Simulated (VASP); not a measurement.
Here is a VASP 6.6.1 calculation.

File POSCAR:

```
Ta
1.0
   -1.6535075336      1.6535075336      1.6535075336
    1.6535075336     -1.6535075336      1.6535075336
    1.6535075336      1.6535075336     -1.6535075336
Ta
1
Direct
    0.0000000000      0.0000000000      0.0000000000
```

File INCAR.step1:

```
SYSTEM = Ta
PREC = Accurate
ENCUT = 550
ISMEAR = -1
SIGMA = 0.1
LREAL = .FALSE.
LASPH = .TRUE.
NELM = 120
NBANDS = 12
GGA = PE
ALGO = Normal
EDIFF = 1E-5
LWAVE = .TRUE.
LCHARG = .FALSE.
GGA_COMPAT = .FALSE.
```

Contents of INCAR.step2:

```
SYSTEM = Ta
PREC = Accurate
ENCUT = 550
EDIFF = 1E-6
ISMEAR = -1
SIGMA = 0.1
LREAL = .FALSE.
LASPH = .TRUE.
NELM = 120
ALGO = Normal
ISIF = 2
LWAVE = .FALSE.
LCHARG = .FALSE.
METAGGA = R2SCAN
LMIXTAU = .TRUE.
NBANDS = 12
ISTART = 1
GGA_COMPAT = .FALSE.
```

The input KPOINTS:

```
regular mesh
0
G
  13 13 13
  0 0 0
```

Potentials or basis: VASP PAW PBE potentials, release 64 (Ta_pv).

The run is started by

```bash
$ cat potpaw_PBE.64/Ta_pv/POTCAR > POTCAR
$ cp INCAR.step1 INCAR
$ mpirun -np 1 vasp_std > vasp.out
$ cp INCAR.step2 INCAR
$ mpirun -np 1 vasp_std > vasp.out
```

(1) What does it give for the pressure?

(2) What does it give for the band gap on the k mesh?

Results:

(1) 0.6 GPa.

(2) zero (an odd number of electrons rules out a gap without spin polarisation).

Caveat: the PAW data sets were made with another functional, which shifts forces and pressure a little; spin-orbit coupling is left out, which moves the levels of the heavy elements.

Cost: the r2SCAN single point behind this took 42 s on one MPI rank of Intel Xeon (Emerald Rapids). The host was shared with other jobs.
